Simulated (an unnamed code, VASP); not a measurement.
**One calculation of SrLi2SnS4, two programs**

```
CELL_PARAMETERS angstrom
-3.32371 3.32371 3.91762
3.32371 -3.32371 3.91762
3.32371 3.32371 -3.91762
ATOMIC_POSITIONS crystal
Li 0.25000 0.75000 0.50000
Li 0.75000 0.25000 0.50000
Sr 0.50000 0.50000 0.00000
Sn 0.00000 0.00000 0.00000
S 0.03318 0.03318 0.41756
S 0.96682 0.38438 0.00000
S 0.61562 0.61562 0.58244
S 0.38438 0.96682 0.00000
```

Alike in both runs: functional PBEsol; k mesh 6 × 6 × 6; occupations fermi-dirac, width 0.02 eV; no spin polarisation.

The unnamed code relaxed the structure, and its values are those at the end. VASP's run is a single point on that final structure, the one shown.

|  | VASP | unnamed code |
| --- | --- | --- |
| version | VASP 6.6.1 | unnamed code |
| potentials or method | VASP PAW PBE potentials, release 64 (Li_sv, Sr_sv, Sn_d, S) | PAW plane waves |
| plane-wave cutoff (eV) | 520 | 420 |
| valence electrons in the cell | 54 | 54 |

VASP gave:

- gap on the k mesh at the Fermi level (eV): 2.41
- rms of the force components (eV/Å): 0.008

Estimate the unnamed code's values.

gap on the k mesh at the Fermi level (eV): 2.40; rms of the force components (eV/Å): 0.002.

VASP's potentials were made for PBE, not for PBEsol, and the unnamed code warns of the same on its side.

Noted on VASP's run: the cutoff is under 1.25 times that of the potentials, so the pressure is a little rough.

Time and hardware:

|  | unnamed code | VASP |
| --- | --- | --- |
| wall time | 35 s | not given |
| run on | 2 threads | 1 core |
| processor | Intel Xeon Platinum 8488C (Sapphire Rapids) | AMD EPYC 9R45 (Zen 5) |
| launch command | `dft run input.yaml --threads 2 --pin off --max-ram 5632MiB --backend cpu --events-out ev --progress --plain --runs-dir out` | `mpirun -np 1 vasp_std > vasp.out` |

Each time is that of a single run on a host shared with other jobs, which can slow it. The unnamed code's time covers its whole relaxation, of 5 steps. The unnamed code was a development build.
